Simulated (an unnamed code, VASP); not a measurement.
# ScPd: VASP beside the unnamed code

The input INCAR:

```
SYSTEM = ScPd
ALGO = Normal
EDIFF = 1E-6
ENCUT = 520
ISIF = 2
ISMEAR = -1
LASPH = .True.
LCHARG = .False.
LREAL = .False.
LWAVE = .False.
NBANDS = 18
NELM = 80
PREC = Accurate
SIGMA = 0.05
```

File KPOINTS:

```
k-points
0
Gamma
  9 9 9
  0 0 0
```

Contents of POSCAR:

```
ScPd
1.0
    3.2830000000      0.0000000000      0.0000000000
    0.0000000000      3.2830000000      0.0000000000
    0.0000000000      0.0000000000      3.2830000000
Sc Pd
1 1
Direct
    0.4100000000      0.4100000000      0.4100000000
    0.0900000000      0.0900000000      0.0900000000
```

Input for the unnamed code:

```yaml
crystal:
  lattice:
    - [3.283, 0.0, 0.0]
    - [0.0, 3.283, 0.0]
    - [0.0, 0.0, 3.283]
  atoms:
    - { symbol: Sc, position: [0.41, 0.41, 0.41] }
    - { symbol: Pd, position: [0.09, 0.09, 0.09] }
kpoints:
  mp_grid: { grid: [9, 9, 9] }
scf:
  occupations: { method: fermi_dirac, width: 0.05 }
hamiltonian:
  xc: lda
  pseudopotentials: { kind: all_electron, lapw: { basis_error: 0.001 } }
output:
  forces: true
  stress: true
  eigenvalues: true
  populations: true
```

Change from the starting cell: shortest bond scaled by 0.64, LAPW.

Alike in both runs: task single point; functional LDA; k mesh 9 × 9 × 9; occupations fermi-dirac, width 0.05 eV; no spin polarisation.

```csv
,VASP,unnamed code
version,VASP 6.6.1,unnamed code
potentials or method,"VASP PAW LDA potentials, release 64 (Sc_sv, Pd), cutoff 520 eV","all-electron LAPW, scalar-relativistic"
```

```tsv
	VASP	unnamed code	unnamed code less VASP
pressure (GPa)	45.3	42.8	-2.49
traceless stress, the component that is largest in VASP (GPa)	32.85	30.11	-2.742
rms of the force components (eV/Å)	8.583	8.019	-0.5642
```

LDA's correlation is that of Perdew and Zunger in VASP and of Perdew and Wang (1992) in the unnamed code. Atom by atom the forces differ by 0.564 eV/Å (rms over components). Both programs put the cell under a high pressure, so it lies far from rest at this level. The unnamed code ran all-electron here, and VASP with PAW potentials.

How long it took:

- unnamed code: 58 s of wall time on 1 thread of an Intel Xeon Platinum 8488C (Sapphire Rapids), started by `dft run input.yaml --threads 1 --pin off --max-ram 2048MiB --backend cpu --events-out ev --progress --plain --runs-dir out`.

Each run was timed once on a host shared with other jobs, which can slow it. A run may also have computed things that aren't shown. The unnamed code was a development build.
